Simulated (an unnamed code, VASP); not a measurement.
# Rb2ZnO6: VASP beside the unnamed code

File INCAR:

```
PREC     = Accurate       # precision mode
ENCUT    = 600            # plane-wave cutoff, eV
EDIFF    = 1E-6           # SCF threshold, eV
ISMEAR   = 0              # smearing method
SIGMA    = 0.1            # smearing width, eV
LREAL    = False          # projectors in reciprocal space
LASPH    = True           # aspherical terms in the spheres
NELM     = 150            # most SCF steps
ALGO     = Normal         # electronic algorithm
ISIF     = 3              # what is computed and relaxed
LWAVE    = False          # write WAVECAR
LCHARG   = False          # write CHGCAR
ISPIN    = 2              # spin polarisation
MAGMOM   = 0 0 0 1 1 1 1 1 1 # initial moments
LORBIT   = 11             # projections on sites
GGA      = PE             # functional
IBRION   = 2              # ionic algorithm
NSW      = 90             # ionic steps
EDIFFG   = -0.04          # ionic threshold
```

KPOINTS

```
Automatic mesh
0
Gamma
  4 4 4
```

The input POSCAR:

```
Rb2ZnO6
1.0
    0.0000000000      4.2209496100      4.2209496100
    4.2209496100      0.0000000000      4.2209496100
    4.2209496100      4.2209496100      0.0000000000
Rb Zn O
2 1 6
Direct
    0.2500000000      0.2500000000      0.2500000000
    0.7500000000      0.7500000000      0.7500000000
    0.0000000000      0.0000000000      0.0000000000
    0.7500000000      0.2500000000      0.2500000000
    0.2500000000      0.7500000000      0.7500000000
    0.2500000000      0.7500000000      0.2500000000
    0.7500000000      0.2500000000      0.7500000000
    0.2500000000      0.2500000000      0.7500000000
    0.7500000000      0.7500000000      0.2500000000
```

Input for the unnamed code:

```yaml
crystal:
  lattice:
    - [0.0, 4.22094961, 4.22094961]
    - [4.22094961, 0.0, 4.22094961]
    - [4.22094961, 4.22094961, 0.0]
  atoms:
    - { symbol: Rb, position: [0.25, 0.25, 0.25] }
    - { symbol: Rb, position: [0.75, 0.75, 0.75] }
    - { symbol: Zn, position: [0.0, 0.0, 0.0] }
    - { symbol: O, position: [0.75, 0.25, 0.25], spin: 1.0 }
    - { symbol: O, position: [0.25, 0.75, 0.75], spin: 1.0 }
    - { symbol: O, position: [0.25, 0.75, 0.25], spin: 1.0 }
    - { symbol: O, position: [0.75, 0.25, 0.75], spin: 1.0 }
    - { symbol: O, position: [0.25, 0.25, 0.75], spin: 1.0 }
    - { symbol: O, position: [0.75, 0.75, 0.25], spin: 1.0 }
basis:
  ecutwfc: 420
kpoints:
  mp_grid: { grid: [4, 4, 4] }
hamiltonian:
  xc: pbe
scf:
  occupations: { method: gaussian, width: 0.1 }
  lower_state_search: "off"
output:
  forces: true
  stress: true
  eigenvalues: true
  populations: true
magnetization:
  spin_polarized: true
relax:
  adjacent_minimum: "off"
  f_tol: 0.04
  max_steps: 70
  cell: { stress_tol: 0.4 }
```

Change from the starting cell: ordered vacancies on the cation sites of perovskite (Fm-3m, No. 225).

Alike in both runs: task relaxation of cell and atoms; functional PBE; k mesh 4 × 4 × 4; occupations gaussian, width 0.1 eV; collinear spin.

|  | VASP | unnamed code |
| --- | --- | --- |
| version | VASP 6.6.1 | unnamed code |
| potentials or method | VASP PAW PBE potentials, release 64 (Rb_sv, Zn, O), cutoff 600 eV | scalar-relativistic, plane waves, PAW |
| valence electrons in the cell | 66 | 66 |

```tsv
	VASP	unnamed code	unnamed code less VASP
gap on the k mesh at the Fermi level, each at its own relaxed structure (eV)	none	none	-
net moment per atom (μB)	0.89	0.89	0.000
size of the moment on the site where the two differ most (μB)	0.24	0.30	+0.059
relaxed volume (Å³/atom)	19.22	18.74	-0.484
relaxed length of the cell vector where the two differ most in proportion (Å)	6.254	6.201	-0.0529
```

Site moments also hang on the region over which each program counts them. A gap of «none» marks a metal or a gap that the smearing closes.

Noted on VASP's run: the volume moved by over 15 %.

Time and hardware:

|  | VASP | unnamed code |
| --- | --- | --- |
| wall time | not given | 75 s |
| run on | 1 core | 1 thread |
| processor | Intel Xeon 8259CL | Arm Neoverse V1 |
| launch command | `mpirun -np 1 vasp_std > vasp.out` | `dft run input.yaml --threads 1 --pin off --max-ram 2048MiB --backend cpu --events-out ev --progress --plain --runs-dir out` |

Each time is that of a single run on a host shared with other jobs, which can slow it. The unnamed code's time covers its whole relaxation, of 8 steps. The unnamed code was a development build.
